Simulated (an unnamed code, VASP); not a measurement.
# One calculation of Al2InN3, two programs

```
Al In N
1.0
     4.95527   -3.00626    0.00000
     4.95527    3.00626    0.00000
     0.00000    0.00000    5.29039
Al In N
4 2 6
Direct
  0.00844 0.33486 0.99174
  0.66514 0.99156 0.99174
  0.99156 0.66514 0.49174
  0.33486 0.00844 0.49174
  0.32207 0.67793 0.98699
  0.67793 0.32207 0.48699
  0.03676 0.33363 0.35570
  0.66637 0.96324 0.35570
  0.96324 0.66637 0.85570
  0.33363 0.03676 0.85570
  0.29824 0.70176 0.40613
  0.70176 0.29824 0.90613
```

Change from the starting cell: volume 13.135 Å^3 an atom, stretch along b over the lengths across it, relative to the relaxed cell 1.0549.

Alike in both runs: task single point; functional PBE; k mesh 6 × 6 × 6; occupations gaussian, width 0.05 eV; no spin polarisation.

|  | VASP | unnamed code |
| --- | --- | --- |
| version | VASP 6.6.1 | unnamed code |
| potentials or method | VASP PAW PBE potentials, release 64 (Al, In_d, N) | scalar-relativistic, plane waves, PAW |
| plane-wave cutoff (eV) | 520 | 520 |
| valence electrons in the cell | 68 | 68 |

VASP gave:

| Property | Result |
| --- | --- |
| gap on the k mesh at the Fermi level (eV) | 1.68 |
| least direct gap on the mesh (eV) | 1.68 |
| pressure (GPa) | -10.8 |
| traceless stress, the component that is largest in VASP (GPa) | -8.08 |
| rms of the force components (eV/Å) | 0.158 |

Estimate the unnamed code's values.

gap on the k mesh at the Fermi level (eV): 1.68; least direct gap on the mesh (eV): 1.68; pressure (GPa): -10.7; traceless stress, the component that is largest in VASP (GPa): -8.02; rms of the force components (eV/Å): 0.156.

Atom by atom the forces differ by 0.009 eV/Å (rms over components).

How long it took:

|  | VASP | unnamed code |
| --- | --- | --- |
| wall time | not given | 12 s |
| run on | 1 core | 4 threads |
| processor | virtual AMD Turin | Arm Neoverse V1 |
| launch command | `mpirun -np 1 vasp_std > vasp.out` | `dft run input.yaml --threads 4 --pin off --max-ram 8192MiB --backend cpu --events-out ev --progress --plain --runs-dir out` |

Each run was timed once on a host shared with other jobs, which can slow it. A run may also have computed things that aren't shown. The unnamed code was a development build.
